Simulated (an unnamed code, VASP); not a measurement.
ZnMo2Se4 in VASP and in the unnamed code

The input INCAR:

```
PREC = Accurate ; ENCUT = 520
EDIFF = 1E-6 ; ISMEAR = -1
SIGMA = 0.05 ; LREAL = False
LASPH = True ; NELM = 60
ALGO = Normal ; ISIF = 2
LWAVE = False ; LCHARG = False
GGA = PE ; NBANDS = 41
```

KPOINTS

```
regular mesh
0
Gamma
  9 9 2
```

Contents of POSCAR:

```
ZnMo2Se4
1.0
    3.2457310206      0.0000000000      0.0000000000
   -1.6228655103      2.8108855177      0.0000000000
    0.0000000000      0.0000000000     17.5104984453
Mo Se Zn
2 4 1
Direct
    0.6666666667      0.3333333333      0.2392630000
    0.0000000000      0.0000000000      0.7732790000
    0.0000000000      0.0000000000      0.3332870000
    0.6666666667      0.3333333333      0.6788960000
    0.6666666667      0.3333333333      0.8669470000
    0.0000000000      0.0000000000      0.1453890000
    0.0000000000      0.0000000000      0.5199400000
```

input.yaml

```yaml
crystal:
  lattice:
    - [3.2457310206, 0.0, 0.0]
    - [-1.6228655103, 2.8108855177, 0.0]
    - [0.0, 0.0, 17.5104984453]
  atoms:
    - { symbol: Mo, position: [0.6666666667, 0.3333333333, 0.239263] }
    - { symbol: Mo, position: [0.0, 0.0, 0.773279] }
    - { symbol: Se, position: [0.0, 0.0, 0.333287] }
    - { symbol: Se, position: [0.6666666667, 0.3333333333, 0.678896] }
    - { symbol: Se, position: [0.6666666667, 0.3333333333, 0.866947] }
    - { symbol: Se, position: [0.0, 0.0, 0.145389] }
    - { symbol: Zn, position: [0.0, 0.0, 0.51994] }
hamiltonian:
  xc: pbe
  pseudopotentials: { kind: paw }
kpoints:
  mp_grid: { grid: [9, 9, 2] }
scf:
  occupations: { method: fermi_dirac, width: 0.05 }
output:
  forces: true
  stress: true
  eigenvalues: true
  write_density: true
  write_potential: true
  elf: true
  volumetric_format: npy
```

Alike in both runs: task single point; functional PBE; k mesh 9 × 9 × 2; occupations fermi-dirac, width 0.05 eV; no spin polarisation.

```csv
,VASP,unnamed code
version,VASP 6.6.1,unnamed code
potentials or method,"VASP PAW PBE potentials, release 64 (Mo_sv, Se, Zn)",unnamed-code PAW
plane-wave cutoff (eV),520,420
valence electrons in the cell,64,104
```

|  | VASP | unnamed code | unnamed code less VASP |
| --- | --- | --- | --- |
| gap on the k mesh at the Fermi level (eV) | 0.14 | 0.14 | +0.001 |
| least direct gap on the mesh (eV) | 0.20 | 0.20 | +0.004 |
| pressure (GPa) | 5.9 | 5.7 | -0.23 |
| traceless stress, the component that is largest in VASP (GPa) | 0.79 | 0.74 | -0.052 |
| rms of the force components (eV/Å) | 0.403 | 0.385 | -0.0179 |

Atom by atom the forces differ by 0.018 eV/Å (rms over components). VASP's potentials hold 64 valence electrons a cell and the unnamed code's 104, so a difference there can come from the potentials and not from the codes.

Noted on the unnamed code's run: odd divisions of the mesh miss points on the zone boundary, where band edges often lie, so the gap on the mesh can be too wide.

How long it took:

- unnamed code: 9.1 s of wall time on 4 threads of an Arm Neoverse V1, started by `dft run input.yaml --threads 4 --pin off --max-ram 10240MiB --backend cpu --events-out ev --progress --plain --runs-dir out`.

Each run was timed once on a shared host, so it is rough. A run may also have computed things that aren't shown. The unnamed code was a development build.
